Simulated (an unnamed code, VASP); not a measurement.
Given: the input of a run of VASP 6.6.1 on TiTe.

INCAR

```
SYSTEM = TiTe
  ALGO = Normal
  EDIFF = 1E-6
  ENCUT = 500
  GGA = PE
  GGA_COMPAT = .FALSE.
  ISIF = 2
  ISMEAR = -1
  LASPH = .TRUE.
  LCHARG = .FALSE.
  LREAL = .FALSE.
  LWAVE = .FALSE.
  NBANDS = 16
  NELM = 120
  PREC = Accurate
  SIGMA = 0.05
```

File KPOINTS:

```
k-points
0
G
  8 8 8
  0 0 0
```

Contents of POSCAR:

```
TiTe
1.0
    0.0000000000      3.0088446377      3.0088446377
    3.0088446377      0.0000000000      3.0088446377
    3.0088446377      3.0088446377      0.0000000000
Ti Te
1 1
Direct
    0.5000000000      0.5000000000      0.5000000000
    0.0000000000      0.0000000000      0.0000000000
```

Potentials or basis: VASP PAW PBE potentials, release 64 (Ti_sv, Te).

Command:

```bash
$ cat potpaw_PBE.64/Ti_sv/POTCAR potpaw_PBE.64/Te/POTCAR > POTCAR
$ mpirun -np 1 vasp_std > vasp.out
```

Translate it to the unnamed code. Potentials there: unnamed-code PAW soft_1.

As run (the cutoff follows the program's own potentials):

File input.yaml:

```yaml
crystal:
  lattice:
    - [0.0, 3.0088446377, 3.0088446377]
    - [3.0088446377, 0.0, 3.0088446377]
    - [3.0088446377, 3.0088446377, 0.0]
  atoms:
    - { symbol: Ti, position: [0.5, 0.5, 0.5] }
    - { symbol: Te, position: [0.0, 0.0, 0.0] }
hamiltonian:
  xc: pbe
  pseudopotentials: { kind: paw, paw: { folder: soft_1 } }
kpoints:
  mp_grid: { grid: [8, 8, 8] }
scf:
  occupations: { method: fermi_dirac, width: 0.05 }
output:
  forces: true
  stress: true
  eigenvalues: true
```

Potentials or basis: unnamed-code PAW soft_1.

The run is started by

```bash
$ dft run input.yaml --threads 1 --pin off --max-ram 3584MiB --backend cpu --events-out ev --progress --plain --runs-dir out
```

Both were run:

|  | VASP | unnamed code | unnamed code less VASP |
| --- | --- | --- | --- |
| gap on the k mesh at the Fermi level (eV) | none | none | - |
| pressure (GPa) | -9.6 | -9.6 | -0.01 |

A gap of «none» marks a metal or a gap that the smearing closes. The functional is the same, so the differences come from potentials, cutoffs and numerics. VASP's potentials hold 18 valence electrons a cell and the unnamed code's 28, so a difference there can come from the potentials and not from the codes.

Spin-orbit coupling is off throughout.

Cost of the runs:

- unnamed code: 1.5 s of wall time on 1 thread of an Intel Xeon at 2.3 GHz, started by `dft run input.yaml --threads 1 --pin off --max-ram 3584MiB --backend cpu --events-out ev --progress --plain --runs-dir out`.

Each time is that of a single run on a host shared with other jobs, which can slow it. A run may also have computed things that aren't shown. The unnamed code was a development build.
